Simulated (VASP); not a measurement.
Wanted: the native input for a VASP 6.6.1 run.

| Quantity | Value |
| --- | --- |
| Task | single point |
| Functional | LDA |
| Potentials or basis | VASP PAW LDA potentials, release 64 (Al) |
| Cutoff | 500 eV |
| k mesh | 5 × 5 × 5 |
| Occupations | methfessel-paxton, width 0.05 eV |
| Spin | no spin polarisation |
| Dipole correction | no |
| Further INCAR settings | ALGO = Normal; EDIFF = 1e-06; NBANDS = 14 |

The structure of Al lies in POSCAR:

```
Al
1.0
    0.0000000000      3.8561650000      3.8561650000
    3.8561650000      0.0000000000      3.8561650000
    3.8561650000      3.8561650000      0.0000000000
Al
4
Direct
    0.1250000000      0.1250000000      0.1250000000
    0.6250000000      0.1250000000      0.1250000000
    0.1250000000      0.6250000000      0.1250000000
    0.1250000000      0.1250000000      0.6250000000
```

This isn't the form of Al at room conditions, which is fcc.

These files were run (other wordings do the same):

INCAR

```
PREC = Accurate ; ENCUT = 500
EDIFF = 1E-6 ; ISMEAR = 1
SIGMA = 0.05 ; LREAL = False
LASPH = True ; NELM = 120
ALGO = Normal ; ISIF = 2
LWAVE = False ; LCHARG = False
GGA = CA ; NBANDS = 14
GGA_COMPAT = False
```

KPOINTS

```
Automatic mesh
0
Gamma
  5 5 5
```

Potentials or basis: VASP PAW LDA potentials, release 64 (Al).

Launch:

```sh
$ cat potpaw_LDA.64/Al/POTCAR > POTCAR
$ mpirun -np 1 vasp_std > vasp.out
```

It gave:

```json
{"Pressure": "-2.9 GPa", "Band gap on the k mesh": "zero (bands 6 and 7 overlap by 0.94 eV)"}
```

It took 19 s on 1 thread of Intel Xeon 8259CL, on a shared host, peak memory 0.18 GiB.
